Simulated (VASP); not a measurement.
# PN (P2_1/c) in VASP: notebook

PN is run at these levels: PBE; tasks: relaxation of cell and atoms, single point.

Everything below comes from runs of VASP 6.6.1. Logs are shortened: lines on timing, memory, paths and dates and some standing lists are left out, and cuts for length are marked.

## 1. The cell of the first run

The structure is monoclinic, space group P2_1/c (No. 14). Conventional cell: a = 3.488 Å, b = 6.055 Å, c = 4.469 Å, α = 90.00°, β = 120.69°, γ = 90.00°. Within 2.4 Å of P (site symmetry 1) lie 3 N at 1.74 to 1.81 Å and 2 P at 2.28 to 2.31 Å. Within 2.3 Å of N (site symmetry 1) lie 3 P at 1.74 to 1.81 Å and 1 N at 2.26 Å.

## 2. Relaxation of cell and atoms, PBE

Input file INCAR:

```
SYSTEM = PN
PREC = Accurate
ENCUT = 600
EDIFF = 1E-6
ISMEAR = 0
SIGMA = 0.1
LREAL = .FALSE.
LASPH = .TRUE.
NELM = 60
ALGO = Normal
ISIF = 3
LWAVE = .FALSE.
LCHARG = .FALSE.
GGA = PE
IBRION = 2
NSW = 90
EDIFFG = -0.04
```

Input file KPOINTS:

```
Automatic mesh
0
G
  6 4 4
  0 0 0
```

Input file POSCAR:

```
PN
1.0
    3.4880409807      0.0000000000      0.0000000000
    0.0000000000      6.0550401361      0.0000000000
   -2.2803812113      0.0000000000      3.8428799849
P N
4 4
Direct
    0.8619702050      0.9370526499      0.6667258284
    0.8619702050      0.5629473501      0.1667258284
    0.1380297950      0.4370526499      0.8332741716
    0.1380297950      0.0629473501      0.3332741716
    0.8801935885      0.8343443456      0.0368648689
    0.8801935885      0.6656556544      0.5368648689
    0.1198064115      0.3343443456      0.4631351311
    0.1198064115      0.1656556544      0.9631351311
```

Potentials or basis: VASP PAW PBE potentials, release 64 (P, N).

Started as:

```sh
$ cat potpaw_PBE.64/P/POTCAR potpaw_PBE.64/N/POTCAR > POTCAR
$ mpirun -np 1 vasp_std > vasp.out
```

OUTCAR:

```text
SYSTEM = PN
   PREC = Accurate
   ENCUT = 600
   EDIFF = 1E-6
   ISMEAR = 0
   LREAL = .FALSE.
   LASPH = .TRUE.
   NELM = 60
   ISIF = 3
   GGA = PE
   IBRION = 2
   NSW = 90
   EDIFFG = -0.04

 ion  position               nearest neighbor table
   1  0.862  0.937  0.667-   5 1.74   6 1.75   8 1.81   4 2.28   4 2.31   4 2.73
   2  0.862  0.563  0.167-   6 1.74   5 1.75   7 1.81   3 2.28   3 2.31   3 2.73
   3  0.138  0.437  0.833-   7 1.74   8 1.75   6 1.81   2 2.28   2 2.31   2 2.73
   4  0.138  0.063  0.333-   8 1.74   7 1.75   5 1.81   1 2.28   1 2.31   1 2.73
   5  0.880  0.834  0.037-   1 1.74   2 1.75   4 1.81
   6  0.880  0.666  0.537-   2 1.74   1 1.75   3 1.81
   7  0.120  0.334  0.463-   3 1.74   4 1.75   2 1.81
   8  0.120  0.166  0.963-   4 1.74   3 1.75   1 1.81

  LATTYP: Found a simple monoclinic cell.
 ALAT       =     3.4880409807
 B/A-ratio  =     1.7359429461
 C/A-ratio  =     1.1548522229
 COS(beta)  =    -0.2998034357

  Lattice vectors:

 A1 = (   3.4880409807,   0.0000000000,   0.0000000000)
 A2 = (   0.0000000000,  -6.0550401361,   0.0000000000)
 A3 = (  -1.2076597694,   0.0000000000,  -3.8428799849)

Analysis of symmetry for initial positions (statically):
=====================================================================
 Subroutine PRICEL returns:
 Original cell was already a primitive cell.

 Routine SETGRP: Setting up the symmetry group for a
 simple monoclinic supercell.

 Subroutine GETGRP returns: Found  4 space group operations
 (whereof  2 operations were pure point group operations)
 out of a pool of  4 trial point group operations.

The static configuration has the point symmetry S_2 .
 The point group associated with its full space group is C_2h.

Analysis of symmetry for dynamics (positions and initial velocities):
=====================================================================
 Subroutine PRICEL returns:
 Original cell was already a primitive cell.

 Routine SETGRP: Setting up the symmetry group for a
 simple monoclinic supercell.

 Subroutine GETGRP returns: Found  4 space group operations
 (whereof  2 operations were pure point group operations)
 out of a pool of  4 trial point group operations.

The dynamic configuration has the point symmetry S_2 .
 The point group associated with its full space group is C_2h.

 Subroutine INISYM returns: Found  4 space group operations
 (whereof  2 operations are pure point group operations),
 and found     1 'primitive' translations

----------------------------------------------------------------------------------------

                                     Primitive cell

  volume of cell :      81.1625

  direct lattice vectors                    reciprocal lattice vectors
     3.488040981  0.000000000  0.000000000     0.286693879  0.000000000  0.170125359
     0.000000000  6.055040136  0.000000000     0.000000000  0.165151672  0.000000000
    -2.280381211  0.000000000  3.842879985     0.000000000  0.000000000  0.260221502

  length of vectors
     3.488040981  6.055040136  4.468541714     0.333370692  0.165151672  0.260221502

  position of ions in fractional coordinates (direct lattice)
     0.861970205  0.937052650  0.666725828
     0.861970205  0.562947350  0.166725828
     0.138029795  0.437052650  0.833274172
     0.138029795  0.062947350  0.333274172
     0.880193588  0.834344346  0.036864869
     0.880193588  0.665655654  0.536864869
     0.119806412  0.334344346  0.463135131
     0.119806412  0.165655654  0.963135131

  ion indices of the primitive-cell ions
   primitive index   ion index
                 1           1
                 2           2
                 3           3
                 4           4
                 5           5
                 6           6
                 7           7
                 8           8

----------------------------------------------------------------------------------------

 KPOINTS: Automatic mesh

Automatic generation of k-mesh.
 Grid dimensions read from file:
 generate k-points for:    6    4    4

 Generating k-lattice:

  Cartesian coordinates                     Fractional coordinates (reciprocal lattice)
     0.047782313  0.000000000  0.028354226     0.166666667  0.000000000  0.000000000
     0.000000000  0.041287918  0.000000000     0.000000000  0.250000000  0.000000000
     0.000000000  0.000000000  0.065055375     0.000000000  0.000000000  0.250000000

  Length of vectors
     0.055561782  0.041287918  0.065055375

  Shift w.r.t. Gamma in fractional coordinates (k-lattice)
     0.000000000  0.000000000  0.000000000

 Subroutine IBZKPT returns following result:
 ===========================================

 Found     42 irreducible k-points:

 Following reciprocal coordinates:
            Coordinates               Weight
  0.000000  0.000000  0.000000      1.000000
  0.166667  0.000000  0.000000      2.000000
  0.333333  0.000000 -0.000000      2.000000
  0.500000  0.000000 -0.000000      1.000000
  0.000000  0.250000  0.000000      2.000000
  0.166667  0.250000  0.000000      4.000000
[... 16 lines left out ...]
 -0.333333  0.250000  0.250000      4.000000
 -0.166667  0.250000  0.250000      4.000000
 [... further k-points ...]
   k-points           NKPTS =     42   k-points in BZ     NKDIM =     42   number of bands    NBANDS=     25
   number of dos      NEDOS =    301   number of ions     NIONS =      8
   total plane-waves  NPLWV =  48384
   dimension x,y,z NGX =    28 NGY =   48 NGZ =   36
   dimension x,y,z NGXF=    56 NGYF=   96 NGZF=   72
   ions per type =               4   4
   NGX,Y,Z   is equivalent  to a cutoff of  13.35, 13.18, 13.39 a.u.
   NGXF,Y,Z  is equivalent  to a cutoff of  26.69, 26.36, 26.79 a.u.
 SYSTEM =  PN
   PREC   = accura    normal or accurate (medium, high low for compatibility)
   ISTART =      0    job   : 0-new  1-cont  2-samecut
   ICHARG =      2    charge: 1-file 2-atom 10-const
   ISPIN  =      1    spin polarized calculation?
   LNONCOLLINEAR =      F non collinear calculations
   LSORBIT =      F    spin-orbit coupling
   LASPH  =      T    aspherical Exc in radial PAW
   ENCUT  =  600.0 eV  44.10 Ry    6.64 a.u.   6.97 12.09  8.92*2*pi/ulx,y,z
   NELM   =     60;   NELMIN=  2; NELMDL= -5     # of ELM steps
   EDIFF  = 0.1E-05   stopping-criterion for ELM
   LREAL  =      F    real-space projection
   EDIFFG = -.4E-01   stopping-criterion for IOM
   NSW    =     90    number of steps for IOM
   IBRION =      2    ionic relax: 0-MD 1-quasi-New 2-CG
   NFREE  =      1    steps in history (QN), initial steepest desc. (CG)
   ISIF   =      3    stress and relaxation
   ISYM   =      2    0-nonsym 1-usesym 2-fastsym
   POTIM  = 0.5000    time-step for ionic-motion
   TEBEG  =    0.0;   TEEND  =   0.0 temperature during run
   PSTRESS=    0.0 pullay stress
   NELECT =      40.0000    total number of electrons
   NUPDOWN=      -1.0000    fix difference up-down
   EMIN   =  10.00;   EMAX   =-10.00  energy-range for DOS
   EFERMI =   0.00;   METHOD = LEGACY
   ISMEAR =     0;   SIGMA  =   0.10  broadening in eV -4-tet -1-fermi 0-gaus
   EFERMI_NEDOS =   21; number of points for ismear=-14 and -15
   IALGO  =     38    algorithm
   IMIX   =      4    mixing-type and parameters
     AMIX     =   0.40;   BMIX     =  1.00
     AMIX_MAG =   1.60;   BMIX_MAG =  1.00
  volume/ion in A,a.u.               =      10.15        68.46
  Fermi-wavevector in a.u.,A,eV,Ry     =   1.293132  2.443666 22.751548  1.672192
  Thomas-Fermi vector in A             =   2.424797
   LORBIT       =      0    0 simple, 1 ext, 2 COOP (PROOUT), +10 PAW based schemes
   GGA     = PE    functional components
   LHFCALC =     F    Hartree Fock is set to
   AEXX    =    0.0000 exact exchange contribution
   IVDW    =     0    specifies the selected vdW correction
   LEPSILON=     F    determine dielectric tensor
   LRPA    =     F    only Hartree local field effects (RPA)
 conjugate gradient relaxation of ions
 non-spin polarized calculation
 Gauss-broadening in eV      SIGMA  =   0.10
  energy-cutoff  :      600.00
  volume of cell :       81.16
 maximum number of plane-waves:      2727
   NGX = 13   NGY = 25   NGZ = 17

--------------------------------------- Ionic step        1  -------------------------------------------

 number of electron      39.9999998 magnetization

 Free energy of the ion-electron system (eV)
  ---------------------------------------------------
  ext. energy  EPLUGINS =         0.00000000
  ---------------------------------------------------
  free energy    TOTEN  =       -54.35728781 eV

  energy without entropy =      -54.35728781  energy(sigma->0) =      -54.35728781

------------------------ aborting loop because EDIFF is reached ----------------------------------------

  FORCE on cell =-STRESS in cart. coord.  units (eV):
  Direction    XX          YY          ZZ          XY          YZ          ZX
  --------------------------------------------------------------------------------------
  -------------------------------------------------------------------------------------
  Total       -0.1203402     -0.6792773     -0.4776868      0.0000000      0.0000000      0.1907375
  in kB       -2.3755593    -13.4091815     -9.4297116      0.0000000      0.0000000      3.7652268
  external PRESSURE =      -8.4048175 kB  Pullay stress =       0.0000000 kB
[... 69 lines left out ...]
  energy  without entropy=      -54.3549309773  energy(sigma->0) =      -54.35493098

--------------------------------------- Ionic step        3  -------------------------------------------

 number of electron      39.9999998 magnetization

 Free energy of the ion-electron system (eV)
  ---------------------------------------------------
  ext. energy  EPLUGINS =         0.00000000
  ---------------------------------------------------
  free energy    TOTEN  =       -54.35834003 eV

  energy without entropy =      -54.35834003  energy(sigma->0) =      -54.35834003

 E-fermi :  10.0500     XC(G=0): -11.5862

 val. band max:        9.6189596782   @ k =   0.0000   0.0000   0.0000
 cond. band min:      10.6436696466   @ k =   0.0000   0.0000   0.0000
 fundamental gap:      1.0247099684
 Fermi energy:        10.0499857133

 k-point     1 :       0.0000    0.0000    0.0000
  band No.  band energies     occupation
      1     -11.6541      2.00000
      2      -8.8447      2.00000
      3      -8.5931      2.00000
      4      -5.3326      2.00000
      5      -4.1455      2.00000
      6      -2.1353      2.00000
[... 661 lines left out ...]
     24      13.0643      0.00000
     25      13.3593      0.00000

 [... further k-points ...]

------------------------ aborting loop because EDIFF is reached ----------------------------------------

  FORCE on cell =-STRESS in cart. coord.  units (eV):
  Direction    XX          YY          ZZ          XY          YZ          ZX
  --------------------------------------------------------------------------------------
  -------------------------------------------------------------------------------------
  Total        0.0030162     -0.0107326      0.0266979      0.0000000      0.0000000     -0.0042028
  in kB        0.0597048     -0.2124502      0.5284832      0.0000000      0.0000000     -0.0831935
  external PRESSURE =       0.1252459 kB  Pullay stress =       0.0000000 kB
[... 23 lines left out ...]
  FREE ENERGIE OF THE ION-ELECTRON SYSTEM (eV)
  ---------------------------------------------------
  free  energy   TOTEN  =       -54.3583400337 eV

  energy  without entropy=      -54.3583400337  energy(sigma->0) =      -54.35834003

 reached required accuracy - stopping structural energy minimisation
```

Run time: 91 s. Hardware: 1 thread of Intel Xeon 6975P-C (Granite Rapids), shared host; peak memory 0.25 GiB.

Results:

```
Free energy                           : -54.3583 eV
Relaxed volume                        : 10.12 Å³/atom
Relaxed cell                          : a = 3.487 Å, b = 6.046 Å, c = 4.463 Å, α = 90.00°, β = 120.67°, γ = 90.00°
Space group after relaxing (to 0.1 Å) : P2_1/c (No. 14)
Energy gained by relaxing             : 0.1 meV/atom
Ionic steps                           : 3
Pressure after relaxing               : 0.0 GPa
Largest force after relaxing          : 0.032 eV/Å
Band gap on the k mesh                : 1.02 eV
```

Forces in eV/Å, atoms in the order of the input:
```
P    0.003 -0.005 -0.020
P    0.003  0.005 -0.020
P   -0.003 -0.005  0.020
P   -0.003  0.005  0.020
N    0.013 -0.010  0.027
N    0.013  0.010  0.027
N   -0.013 -0.010 -0.027
N   -0.013  0.010 -0.027
```

Step by step:
| step | energy change (eV) | largest force (eV/Å) | pressure (GPa) | volume (Å³) |
| --- | --- | --- | --- | --- |
| 1 | 0.0000 | 0.0654 | -0.84 | 81.16 |
| 2 | 0.0024 | 0.1595 | 1.60 | 80.54 |
| 3 | -0.0011 | 0.0316 | 0.01 | 80.94 |

Final structure:
```
CELL_PARAMETERS angstrom
3.48713 0.00000 0.00144
0.00000 6.04616 0.00000
-2.27821 0.00000 3.83798
ATOMIC_POSITIONS crystal
P 0.86209 0.93693 0.66694
P 0.86209 0.56307 0.16694
P 0.13791 0.43693 0.83306
P 0.13791 0.06307 0.33306
N 0.88042 0.83435 0.03694
N 0.88042 0.66565 0.53694
N 0.11958 0.33435 0.46306
N 0.11958 0.16565 0.96306
```

Levels at points of the mesh, in eV from the valence-band top:
| k point | band 17 | band 18 | band 19 | band 20 | band 21 | band 22 | band 23 | band 24 |
| --- | --- | --- | --- | --- | --- | --- | --- | --- |
| (0.00, 0.00, 0.00) | -3.87 | -2.69 | -1.21 | 0.00 | 1.02 | 1.47 | 1.83 | 3.48 |
| (0.50, 0.00, 0.00) | -2.78 | -2.60 | -1.49 | -1.27 | 1.54 | 2.96 | 4.19 | 4.21 |
| (0.00, 0.50, 0.00) | -3.19 | -3.19 | -1.06 | -1.06 | 1.48 | 1.48 | 2.55 | 2.55 |
| (0.50, 0.50, 0.00) | -2.13 | -2.13 | -1.25 | -1.25 | 3.19 | 3.19 | 4.22 | 4.22 |
| (0.00, 0.00, 0.50) | -2.85 | -2.85 | -1.14 | -1.14 | 2.07 | 2.07 | 3.00 | 3.00 |
| (0.50, 0.00, 0.50) | -4.23 | -4.23 | -2.04 | -2.04 | 1.96 | 1.96 | 3.31 | 3.31 |
| (0.00, 0.50, 0.50) | -3.26 | -3.26 | -0.19 | -0.19 | 1.38 | 1.38 | 2.49 | 2.49 |
| (0.50, 0.50, 0.50) | -2.87 | -2.87 | -2.85 | -2.85 | 2.47 | 2.47 | 3.29 | 3.29 |

A k mesh can miss the band edges.

## 3. Single point, PBE

This run uses another cell than the first one, of 10.18 Å³/atom.

Input file INCAR:

```
PREC     = Accurate       # precision mode
ENCUT    = 520            # plane-wave cutoff, eV
EDIFF    = 1E-7           # SCF threshold, eV
ISMEAR   = 0              # smearing method
SIGMA    = 0.02           # smearing width, eV
LREAL    = F              # projectors in reciprocal space
LASPH    = T              # aspherical terms in the spheres
NELM     = 80             # most SCF steps
ALGO     = Normal         # electronic algorithm
ISIF     = 2              # what is computed and relaxed
LWAVE    = F              # write WAVECAR
LCHARG   = T              # write CHGCAR
GGA      = PE             # functional
LELF     = T              # ELF
LVHAR    = T            
NBANDS   = 30             # bands
```

Input file KPOINTS:

```
regular mesh
0
Gamma
  10 6 8
```

Input file POSCAR:

```
PN
1.0
    3.4950259386      0.0000000000      0.0044551794
    0.0000000000      6.0572486924      0.0000000000
   -2.2800393709      0.0000000000      3.8427772304
P N
4 4
Direct
    0.8618685992      0.9369961307      0.6666958741
    0.8618685992      0.5630038693      0.1666958741
    0.1381314008      0.4369961307      0.8333041259
    0.1381314008      0.0630038693      0.3333041259
    0.8814018190      0.8342991276      0.0374511199
    0.8814018190      0.6657008724      0.5374511199
    0.1185981810      0.3342991276      0.4625488801
    0.1185981810      0.1657008724      0.9625488801
```

Potentials or basis: VASP PAW PBE potentials, release 64 (P, N).

Started as:

```sh
$ cat potpaw_PBE.64/P/POTCAR potpaw_PBE.64/N/POTCAR > POTCAR
$ mpirun -np 1 vasp_std > vasp.out
```

Run time: 3.6 min. Hardware: 1 thread of Intel Xeon 6975P-C (Granite Rapids), shared host; peak memory 0.41 GiB.

Results (log left out):

```
Free energy            : -54.3549 eV
Pressure               : -1.0 GPa
Largest force          : 0.062 eV/Å
Band gap on the k mesh : 1.03 eV
```

Forces on the atoms (eV/Å):
```
P   -0.010 -0.039  0.047
P   -0.010  0.039  0.047
P    0.010 -0.039 -0.047
P    0.010  0.039 -0.047
N    0.024 -0.002 -0.006
N    0.024  0.002 -0.006
N   -0.024 -0.002  0.006
N   -0.024  0.002  0.006
```

Stress tensor (GPa, compression positive):
```
-0.44  0.00  0.27
 0.00 -1.40  0.00
 0.27  0.00 -1.08
```

Levels at points of the mesh, in eV from the valence-band top:
| k point | band 18 | band 19 | band 20 | band 21 | band 22 | band 23 |
| --- | --- | --- | --- | --- | --- | --- |
| (0.00, 0.00, 0.00) | -2.66 | -1.21 | 0.00 | 1.03 | 1.46 | 1.83 |
| (0.50, 0.00, 0.00) | -2.58 | -1.48 | -1.25 | 1.54 | 2.94 | 4.14 |
| (0.00, 0.50, 0.00) | -3.16 | -1.05 | -1.05 | 1.48 | 1.48 | 2.52 |
| (0.50, 0.50, 0.00) | -2.11 | -1.24 | -1.24 | 3.16 | 3.16 | 4.20 |
| (0.00, 0.00, 0.50) | -2.83 | -1.12 | -1.12 | 2.06 | 2.06 | 2.97 |
| (0.50, 0.00, 0.50) | -4.21 | -2.03 | -2.03 | 1.97 | 1.97 | 3.30 |
| (0.00, 0.50, 0.50) | -3.24 | -0.18 | -0.18 | 1.35 | 1.35 | 2.47 |
| (0.50, 0.50, 0.50) | -2.84 | -2.83 | -2.83 | 2.46 | 2.46 | 3.28 |
